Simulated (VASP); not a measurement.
Crystal: Ga2SiS.

```
CELL_PARAMETERS angstrom
4.82442 0.00000 0.00000
-2.41221 4.17807 0.00000
0.00000 0.00000 4.03109
ATOMIC_POSITIONS crystal
Ga 0.00000 0.00000 0.50000
Ga 0.00000 0.00000 0.00000
Si 0.66667 0.33333 0.00000
S 0.33333 0.66667 0.50000
```

The cell was generated, and may not be a known phase.

| Property | Result |
| --- | --- |
| Program | VASP 6.6.1 |
| Task | relaxation of cell and atoms |
| Functional | PBE |
| Potentials or basis | VASP PAW PBE potentials, release 64 (Ga_d, Si, S) |
| Cutoff | 500 eV |
| k mesh | 4 × 4 × 4 |
| Occupations | gaussian, width 0.15 eV |
| Spin | no spin polarisation |

At the start: pressure 12.1 GPa; volume 20.31 Å³/atom.

Q: How do energy, volume and symmetry change on relaxing?

A: Over 11 steps the energy falls by 768.7 meV/atom and the volume is 21.60 Å³/atom (+6.3 %); space group P-6m2 (No. 187, to 0.1 Å) before and after.

The path:
```tsv
step	energy change (eV)	largest force (eV/Å)	pressure (GPa)	volume (Å³)
1	0.0000	0.0000	12.11	81.25
2	-2.5523	0.0000	-5.20	97.28
3	-2.5618	0.0000	-5.30	97.72
4	-2.9456	0.0000	-1.33	87.23
5	-2.9978	0.0000	0.64	83.55
6	-3.0005	0.0000	2.05	81.76
7	-3.0019	0.0000	1.51	82.42
8	-3.0497	0.0000	1.43	83.33
9	-3.0644	0.0000	1.49	84.13
10	-3.0729	0.0000	-0.59	87.41
11	-3.0748	0.0000	0.00	86.40
```

Final structure:
```
Ga Si S
1.0
     4.17744    0.00000    0.00000
    -2.08872    3.61777    0.00000
     0.00000    0.00000    5.71709
Ga Si S
2 1 1
Cartesian
  0.0000 0.0000 2.8585
  0.0000 0.0000 0.0000
  2.0887 1.2059 0.0000
  0.0000 2.4118 2.8585
```

Caveat: the k points lie up to 0.43 Å⁻¹ apart in the final cell, too coarse for converged energies and pressures of a metal; a cell axis changed by over 15 % at a fixed basis, so the end point is rough.

Run time: the PBE cell relaxation behind this (4 atoms in its input) needed 4.9 min on one MPI rank of Intel Xeon 8259CL. Command: `mpirun -np 1 vasp_std > vasp.out`. The host was shared with other jobs.
